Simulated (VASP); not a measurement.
# Hf (P6_3/mmc) in VASP: single point with PBEsol

Aim: the single point of Hf with PBEsol.

Everything below comes from runs of VASP 6.6.1. Logs are shortened: lines on timing, memory, paths and dates and some standing lists are left out, and cuts for length are marked.

## 1. The cell of the first run

It takes space group P6_3/mmc (No. 194, hexagonal). Conventional cell: a = 3.160 Å, b = 3.160 Å, c = 4.996 Å, α = 90.00°, β = 90.00°, γ = 120.00°. Within 4.1 Å of Hf (site symmetry -6m2) lie 12 Hf at 3.09 to 3.16 Å.

## 2. Single point, PBEsol

Contents of INCAR:

```
SYSTEM = Hf
PREC     = Accurate       ! precision mode
ENCUT    = 500            ! plane-wave cutoff, eV
EDIFF    = 1E-6           ! SCF threshold, eV
ISMEAR   = 0              ! smearing method
SIGMA    = 0.1            ! smearing width, eV
LREAL    = .FALSE.        ! projectors in reciprocal space
LASPH    = .TRUE.         ! aspherical terms in the spheres
NELM     = 120            ! most SCF steps
ALGO     = Normal         ! electronic algorithm
ISIF     = 2              ! what is computed and relaxed
LWAVE    = .FALSE.        ! write WAVECAR
LCHARG   = .FALSE.        ! write CHGCAR
GGA      = PS             ! functional
NBANDS   = 17             ! bands
GGA_COMPAT= .FALSE.
```

Contents of KPOINTS:

```
regular mesh
0
G
  15 15 8
  0 0 0
```

Contents of POSCAR:

```
Hf
1.0
    3.1604218264      0.0000000029      0.0000000000
   -1.5802109157      2.7370055869      0.0000000000
    0.0000000000      0.0000000000      4.9959235253
Hf
2
Direct
    0.3333333333      0.6666666667      0.2500000000
    0.6666666667      0.3333333333      0.7500000000
```

Potentials or basis: VASP PAW PBE potentials, release 64 (Hf_pv).

Launch:

```bash
$ cat potpaw_PBE.64/Hf_pv/POTCAR > POTCAR
$ mpirun -np 1 vasp_std > vasp.out
```

OUTCAR:

```text
SYSTEM = Hf
   PREC = Accurate
   ENCUT = 500
   EDIFF = 1E-6
   ISMEAR = 0
   LREAL = .FALSE.
   LASPH = .TRUE.
   NELM = 120
   ISIF = 2
   GGA = PS

 ion  position               nearest neighbor table
   1  0.333  0.667  0.250-   2 3.09   2 3.09   2 3.09   2 3.09   2 3.09   2 3.09
   2  0.667  0.333  0.750-   1 3.09   1 3.09   1 3.09   1 3.09   1 3.09   1 3.09

  LATTYP: Found a hexagonal cell.
 ALAT       =     3.1604218264
 C/A-ratio  =     1.5807774404

  Lattice vectors:

 A1 = (   3.1604218264,   0.0000000029,   0.0000000000)
 A2 = (  -1.5802109157,   2.7370055869,   0.0000000000)
 A3 = (   0.0000000000,   0.0000000000,   4.9959235253)

Analysis of symmetry for initial positions (statically):
=====================================================================
 Subroutine PRICEL returns:
 Original cell was already a primitive cell.

 Routine SETGRP: Setting up the symmetry group for a
 hexagonal supercell.

 Subroutine GETGRP returns: Found 24 space group operations
 (whereof 12 operations were pure point group operations)
 out of a pool of 24 trial point group operations.

The static configuration has the point symmetry D_3d.
 The point group associated with its full space group is D_6h.

Analysis of symmetry for dynamics (positions and initial velocities):
=====================================================================
 Subroutine PRICEL returns:
 Original cell was already a primitive cell.

 Routine SETGRP: Setting up the symmetry group for a
 hexagonal supercell.

 Subroutine GETGRP returns: Found 24 space group operations
 (whereof 12 operations were pure point group operations)
 out of a pool of 24 trial point group operations.

The dynamic configuration has the point symmetry D_3d.
 The point group associated with its full space group is D_6h.

 Subroutine INISYM returns: Found 24 space group operations
 (whereof 12 operations are pure point group operations),
 and found     1 'primitive' translations

----------------------------------------------------------------------------------------

                                     Primitive cell

  volume of cell :      43.2152

  direct lattice vectors                    reciprocal lattice vectors
     3.160421826  0.000000003  0.000000000     0.316413458  0.182681396  0.000000000
    -1.580210916  2.737005587  0.000000000    -0.000000000  0.365362791  0.000000000
     0.000000000  0.000000000  4.995923525     0.000000000  0.000000000  0.200163192

  length of vectors
     3.160421826  3.160421826  4.995923525     0.365362791  0.365362791  0.200163192

  position of ions in fractional coordinates (direct lattice)
     0.333333333  0.666666667  0.250000000
     0.666666667  0.333333333  0.750000000

  ion indices of the primitive-cell ions
   primitive index   ion index
                 1           1
                 2           2

----------------------------------------------------------------------------------------

 KPOINTS: regular mesh

Automatic generation of k-mesh.
 Grid dimensions read from file:
 generate k-points for:   15   15    8

 Generating k-lattice:

  Cartesian coordinates                     Fractional coordinates (reciprocal lattice)
     0.021094231  0.012178760  0.000000000     0.066666667  0.000000000  0.000000000
    -0.000000000  0.024357519  0.000000000     0.000000000  0.066666667  0.000000000
     0.000000000  0.000000000  0.025020399     0.000000000  0.000000000  0.125000000

  Length of vectors
     0.024357519  0.024357519  0.025020399

  Shift w.r.t. Gamma in fractional coordinates (k-lattice)
     0.000000000  0.000000000  0.000000000

 Subroutine IBZKPT returns following result:
 ===========================================

 Found    135 irreducible k-points:

 Following reciprocal coordinates:
            Coordinates               Weight
  0.000000  0.000000  0.000000      1.000000
  0.066667 -0.000000  0.000000      6.000000
  0.133333 -0.000000  0.000000      6.000000
  0.200000  0.000000  0.000000      6.000000
  0.266667 -0.000000  0.000000      6.000000
  0.333333  0.000000  0.000000      6.000000
[... 16 lines left out ...]
  0.333333  0.200000  0.000000     12.000000
  0.400000  0.200000  0.000000      6.000000
 [... further k-points ...]
   k-points           NKPTS =    135   k-points in BZ     NKDIM =    135   number of bands    NBANDS=     17
   number of dos      NEDOS =    301   number of ions     NIONS =      2
   total plane-waves  NPLWV =  20736
   dimension x,y,z NGX =    24 NGY =   24 NGZ =   36
   dimension x,y,z NGXF=    48 NGYF=   48 NGZF=   72
   ions per type =               2
   NGX,Y,Z   is equivalent  to a cutoff of  12.62, 12.62, 11.98 a.u.
   NGXF,Y,Z  is equivalent  to a cutoff of  25.25, 25.25, 23.96 a.u.
 SYSTEM =  Hf
   PREC   = accura    normal or accurate (medium, high low for compatibility)
   ISTART =      0    job   : 0-new  1-cont  2-samecut
   ICHARG =      2    charge: 1-file 2-atom 10-const
   ISPIN  =      1    spin polarized calculation?
   LNONCOLLINEAR =      F non collinear calculations
   LSORBIT =      F    spin-orbit coupling
   LASPH  =      T    aspherical Exc in radial PAW
   ENCUT  =  500.0 eV  36.75 Ry    6.06 a.u.   5.76  5.76  9.11*2*pi/ulx,y,z
   NELM   =    120;   NELMIN=  2; NELMDL= -5     # of ELM steps
   EDIFF  = 0.1E-05   stopping-criterion for ELM
   LREAL  =      F    real-space projection
   EDIFFG = 0.1E-04   stopping-criterion for IOM
   NSW    =      0    number of steps for IOM
   IBRION =     -1    ionic relax: 0-MD 1-quasi-New 2-CG
   NFREE  =      0    steps in history (QN), initial steepest desc. (CG)
   ISIF   =      2    stress and relaxation
   ISYM   =      2    0-nonsym 1-usesym 2-fastsym
   POTIM  = 0.5000    time-step for ionic-motion
   TEBEG  =    0.0;   TEEND  =   0.0 temperature during run
   PSTRESS=    0.0 pullay stress
   NELECT =      20.0000    total number of electrons
   NUPDOWN=      -1.0000    fix difference up-down
   EMIN   =  10.00;   EMAX   =-10.00  energy-range for DOS
   EFERMI =   0.00;   METHOD = LEGACY
   ISMEAR =     0;   SIGMA  =   0.10  broadening in eV -4-tet -1-fermi 0-gaus
   EFERMI_NEDOS =   21; number of points for ismear=-14 and -15
   IALGO  =     38    algorithm
   IMIX   =      4    mixing-type and parameters
     AMIX     =   0.40;   BMIX     =  1.00
     AMIX_MAG =   1.60;   BMIX_MAG =  1.00
  volume/ion in A,a.u.               =      21.61       145.82
  Fermi-wavevector in a.u.,A,eV,Ry     =   1.266308  2.392975 21.817428  1.603536
  Thomas-Fermi vector in A             =   2.399515
   LORBIT       =      0    0 simple, 1 ext, 2 COOP (PROOUT), +10 PAW based schemes
   GGA     = PS    functional components
   LHFCALC =     F    Hartree Fock is set to
   AEXX    =    0.0000 exact exchange contribution
   IVDW    =     0    specifies the selected vdW correction
   LEPSILON=     F    determine dielectric tensor
   LRPA    =     F    only Hartree local field effects (RPA)
 non-spin polarized calculation
 Gauss-broadening in eV      SIGMA  =   0.10
  energy-cutoff  :      500.00
  volume of cell :       43.22
 maximum number of plane-waves:      1114
 NGX is ok and might be reduce to    24

 number of electron      19.9999997 magnetization

 Free energy of the ion-electron system (eV)
  ---------------------------------------------------
  ext. energy  EPLUGINS =         0.00000000
  ---------------------------------------------------
  free energy    TOTEN  =       -21.00999760 eV

  energy without entropy =      -21.00255859  energy(sigma->0) =      -21.00627810

 E-fermi :   5.0068     XC(G=0): -11.5511

 val. band max:        4.9872814623   @ k =   0.0667   0.0667   0.1250
 cond. band min:       5.0202448413   @ k =   0.0667  -0.0000   0.5000
 fundamental gap:      0.0329633790
 Fermi energy:         5.0068480877

 k-point     1 :       0.0000    0.0000    0.0000
  band No.  band energies     occupation
      1     -26.0118      2.00000
      2     -25.1696      2.00000
      3     -25.1696      2.00000
      4     -25.0294      2.00000
      5     -25.0252      2.00000
      6     -25.0252      2.00000
[... 9 lines left out ...]
     16       7.6836      0.00000
     17      10.5135      0.00000

 k-point     2 :       0.0667   -0.0000    0.0000
  band No.  band energies     occupation
      1     -25.9988      2.00000
      2     -25.1976      2.00000
      3     -25.1790      2.00000
      4     -25.0549      2.00000
      5     -25.0354      2.00000
      6     -25.0289      2.00000
[... 9 lines left out ...]
     16       7.5467      0.00000
     17      10.6272      0.00000

 k-point     3 :       0.1333   -0.0000    0.0000
  band No.  band energies     occupation
      1     -25.9608      2.00000
      2     -25.2768      2.00000
      3     -25.2051      2.00000
      4     -25.1374      2.00000
      5     -25.0534      2.00000
      6     -25.0397      2.00000
[... 9 lines left out ...]
     16       7.5332      0.00000
     17      10.8908      0.00000

 k-point     4 :       0.2000    0.0000    0.0000
  band No.  band energies     occupation
      1     -25.9011      2.00000
      2     -25.3935      2.00000
      3     -25.2547      2.00000
      4     -25.2421      2.00000
      5     -25.0836      2.00000
      6     -25.0569      2.00000
[... 9 lines left out ...]
     16       8.1300      0.00000
     17      11.1783      0.00000
[... 343 lines left out ...]
      1     -25.6710      2.00000
      2     -25.6391      2.00000
      3     -25.5924      2.00000
      4     -25.3878      2.00000
      5     -25.2467      2.00000
      6     -25.2307      2.00000
[... 9 lines left out ...]
     16      11.1917      0.00000
     17      11.5547      0.00000

 k-point    23 :       0.3333    0.2000    0.0000
  band No.  band energies     occupation
      1     -25.7288      2.00000
      2     -25.5932      2.00000
      3     -25.5660      2.00000
      4     -25.4510      2.00000
      5     -25.3033      2.00000
      6     -25.2608      2.00000
[... 9 lines left out ...]
     16      11.1742      0.00000
     17      12.1506      0.00000

 k-point    24 :       0.4000    0.2000    0.0000
  band No.  band energies     occupation
      1     -25.7489      2.00000
      2     -25.5857      2.00000
      3     -25.5304      2.00000
      4     -25.4817      2.00000
      5     -25.3330      2.00000
      6     -25.2711      2.00000
[... 9 lines left out ...]
     16      11.1671      0.00000
     17      11.6632      0.00000

 [... further k-points ...]

------------------------ aborting loop because EDIFF is reached ----------------------------------------

  FORCE on cell =-STRESS in cart. coord.  units (eV):
  Direction    XX          YY          ZZ          XY          YZ          ZX
  --------------------------------------------------------------------------------------
  -------------------------------------------------------------------------------------
  Total       -0.0928960     -0.0928960     -0.1241833     -0.0000000     -0.0000000      0.0000000
  in kB       -3.4440611     -3.4440611     -4.6040197     -0.0000000     -0.0000000      0.0000000
  external PRESSURE =      -3.8307140 kB  Pullay stress =       0.0000000 kB

 VOLUME and BASIS-vectors are now :
 -----------------------------------------------------------------------------
  energy-cutoff  :      500.00
  volume of cell :       43.22
      direct lattice vectors                 reciprocal lattice vectors
     3.160421826  0.000000003  0.000000000     0.316413458  0.182681396  0.000000000
    -1.580210916  2.737005587  0.000000000    -0.000000000  0.365362791  0.000000000
     0.000000000  0.000000000  4.995923525     0.000000000  0.000000000  0.200163192

 POSITION                                       TOTAL-FORCE (eV/Angst)
 -----------------------------------------------------------------------------------
     -0.00000      1.82467      1.24898         0.000000      0.000000      0.000000
      1.58021      0.91234      3.74694        -0.000000     -0.000000      0.000000
 -----------------------------------------------------------------------------------
    total drift:                               -0.000000      0.000000     -0.000000

  FREE ENERGIE OF THE ION-ELECTRON SYSTEM (eV)
  ---------------------------------------------------
  free  energy   TOTEN  =       -21.0099976042 eV

  energy  without entropy=      -21.0025585883  energy(sigma->0) =      -21.00627810
```

It took 42 s on 1 thread of Intel Xeon (Emerald Rapids), shared host; peak memory 0.21 GiB.

What came out:

- Free energy: -21.0100 eV
- Pressure: -0.4 GPa
- Band gap on the k mesh: zero (bands 10 and 11 overlap by 1.61 eV)

Levels at points of the mesh, in eV from the Fermi level:
| k point | band 8 | band 9 | band 10 | band 11 | band 12 | band 13 |
| --- | --- | --- | --- | --- | --- | --- |
| (0.00, 0.00, 0.00) | -3.83 | 0.80 | 1.17 | 1.17 | 1.47 | 2.03 |
| (0.00, 0.00, 0.50) | -5.46 | 0.13 | 0.13 | 1.05 | 1.05 | 1.05 |

Caveat: the PAW data sets were made with another functional, which shifts forces and pressure a little; spin-orbit coupling is left out, which moves the levels of the heavy elements.

The gap in the log of VASP goes by the Fermi energy; the results here count the filled bands.